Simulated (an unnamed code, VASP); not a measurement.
**One calculation of TaN, two programs**

File INCAR:

```
SYSTEM = TaN
PREC = Accurate
ENCUT = 520
EDIFF = 1E-7
ISMEAR = 0
SIGMA = 0.15
LREAL = .FALSE.
LASPH = .TRUE.
NELM = 60
ALGO = Normal
ISIF = 2
LWAVE = .FALSE.
LCHARG = .FALSE.
GGA = PE
NBANDS = 15
```

File KPOINTS:

```
regular mesh
0
G
  18 18 18
  0 0 0
```

The input POSCAR:

```
TaN
1.0
    0.0000000000      2.1823877491      2.2595612725
    2.1823877491      0.0000000000      2.2595612725
    2.1823877491      2.1823877491      0.0000000000
Ta N
1 1
Direct
    0.5000000000      0.5000000000      0.5000000000
    0.0000000000      0.0000000000      0.0000000000
```

Input for the unnamed code:

```yaml
crystal:
  lattice:
    - [0.0, 2.1823877491, 2.2595612725]
    - [2.1823877491, 0.0, 2.2595612725]
    - [2.1823877491, 2.1823877491, 0.0]
  atoms:
    - { symbol: Ta, position: [0.5, 0.5, 0.5] }
    - { symbol: "N", position: [0.0, 0.0, 0.0] }
basis:
  ecutwfc: 520.0
kpoints:
  mp_grid: { grid: [18, 18, 18] }
hamiltonian:
  xc: pbe
  pseudopotentials: { kind: paw, paw: { folder: soft_1 } }
scf:
  occupations: { method: gaussian, width: 0.15 }
output:
  forces: true
  stress: true
  eigenvalues: true
```

Change from the starting cell: mode 4 frozen in at +0.000 Å, strain +e along z and -e/2 along x and y +0.0233.

Alike in both runs: task single point; functional PBE; k mesh 18 × 18 × 18; occupations gaussian, width 0.15 eV; no spin polarisation.

|  | VASP | unnamed code |
| --- | --- | --- |
| version | VASP 6.6.1 | unnamed code |
| potentials or method | VASP PAW PBE potentials, release 64 (Ta_pv, N) | scalar-relativistic, plane waves, PAW |
| plane-wave cutoff (eV) | 520 | 520 |
| valence electrons in the cell | 16 | 18 |

The unnamed code gave:

| Property | Result |
| --- | --- |
| gap on the k mesh at the Fermi level (eV) | none |
| pressure (GPa) | 1.1 |
| traceless stress, the component that is largest in VASP (GPa) | -11.71 |

Estimate VASP's values.

gap on the k mesh at the Fermi level (eV): none; pressure (GPa): 2.1; traceless stress, the component that is largest in VASP (GPa): -11.80.

A gap of «none» marks a metal or a gap that the smearing closes. The functional is the same, so the differences come from potentials, cutoffs and numerics. VASP's potentials hold 16 valence electrons a cell and the unnamed code's 18, so a difference there can come from the potentials and not from the codes.

Spin-orbit coupling is off throughout.

Cost of the runs:

|  | unnamed code | VASP |
| --- | --- | --- |
| wall time | 12 s | not given |
| run on | 1 thread | 1 core |
| processor | Intel Xeon Platinum 8259CL (Skylake/Cascade Lake) | Intel Xeon 8259CL |
| launch command | `dft run input.yaml --threads 1 --pin off --max-ram 2048MiB --backend cpu --events-out ev --progress --plain --runs-dir out` | `mpirun -np 1 vasp_std > vasp.out` |

Each time is that of a single run on a shared host, so it is rough. A time includes anything else that the run computed. The unnamed code was a development build.
